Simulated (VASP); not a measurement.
System: SnO2, a slab with vacuum.

```
CELL_PARAMETERS angstrom
3.06210 0.00000 0.00000
-1.53105 2.65185 0.00000
0.00000 0.00000 28.88642
ATOMIC_POSITIONS crystal
Sn 0.33333 0.66667 0.31157
O 0.66667 0.33333 0.35337
O 0.66667 0.33333 0.26976
```

Base run:

- Program: VASP 6.6.1
- Functional: PBE
- Potentials or basis: VASP PAW PBE potentials, release 64 (Sn_d, O)
- Cutoff: 520 eV
- k mesh: 9 × 9 × 1
- Occupations: gaussian, width 0.01 eV
- Spin: no spin polarisation

Its results: band gap on the k mesh 0.64 eV (least direct gap 1.36 eV); largest force 0.720 eV/Å.

Question: The run is repeated on the same cell with these changes: functional from PBE to r2SCAN. What comes out?

Answer: Band gap on the k mesh 1.02 eV (least direct gap 1.75 eV); largest force 0.113 eV/Å.

Caveats: spin-orbit coupling is left out, which moves the levels of the heavy elements; the PAW data sets were made with another functional, which shifts forces and pressure a little (at least some runs).

A k mesh can miss the band edges.

Wall time of the runs with 3 atoms in the input: PBE single point, 66 s; r2SCAN single point, 2.7 min. They ran on one MPI rank of Intel Xeon 6975P-C (Granite Rapids). Launch command: `mpirun -np 1 vasp_std > vasp.out`. The times give a sense of scale, and aren't a controlled comparison. The hosts were shared with other jobs.
